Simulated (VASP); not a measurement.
Input of a VASP 6.6.1 run:

The input INCAR:

```
SYSTEM = GaP
PREC     = Accurate       ! precision mode
ENCUT    = 400            ! plane-wave cutoff, eV
EDIFF    = 1E-6           ! SCF threshold, eV
ISMEAR   = 0              ! smearing method
SIGMA    = 0.05           ! smearing width, eV
LREAL    = .FALSE.        ! projectors in reciprocal space
LASPH    = .TRUE.         ! aspherical terms in the spheres
NELM     = 120            ! most SCF steps
ALGO     = Normal         ! electronic algorithm
ISIF     = 2              ! what is computed and relaxed
LWAVE    = .FALSE.        ! write WAVECAR
LCHARG   = .TRUE.         ! write CHGCAR
LDIPOL   = .TRUE.       
IDIPOL   = 3            
DIPOL    = 0.5 0.5 0.381
GGA      = PE             ! functional
IVDW     = 12             ! dispersion correction
LELF     = .TRUE.         ! ELF
LVHAR    = .TRUE.       
LVACPOTAV= .TRUE.       
NBANDS   = 26             ! bands
GGA_COMPAT= .FALSE.      
NELMDL   = -8
```

File KPOINTS:

```
Automatic mesh
0
G
  9 9 1
  0 0 0
```

File POSCAR:

```
GaP
1.0
    3.8812079030      0.0000000000      0.0000000000
   -1.9406039515      3.3612246414      0.0000000000
    0.0000000000      0.0000000000     18.2936108563
Ga P
2 2
Direct
    0.3333333333      0.6666666667      0.2676784516
    0.3333333333      0.6666666667      0.5167711793
    0.6666666667      0.3333333333      0.2459875218
    0.6666666667      0.3333333333      0.4950802496
```

Potentials or basis: VASP PAW PBE potentials, release 64 (Ga_d, P).

Launch:

```bash
$ cat potpaw_PBE.64/Ga_d/POTCAR potpaw_PBE.64/P/POTCAR > POTCAR
$ mpirun -np 1 vasp_std > vasp.out
```

(1) Predict the dispersion energy per atom.

(2) What does it give for the band gap on the k mesh?

(3) What does it give for the largest force?

## Answers

(1) -0.163 eV.

(2) 0.91 eV (least direct gap 1.20 eV).

(3) 0.036 eV/Å.

Caveat: the cell differs from its parent crystal (layers slid over each other).

Time and hardware: the PBE+D3(BJ) single point behind this (4 atoms in its input) took 1.7 min of wall time on one MPI rank of AMD EPYC 7R43 (Zen 3). The host was shared with other jobs.
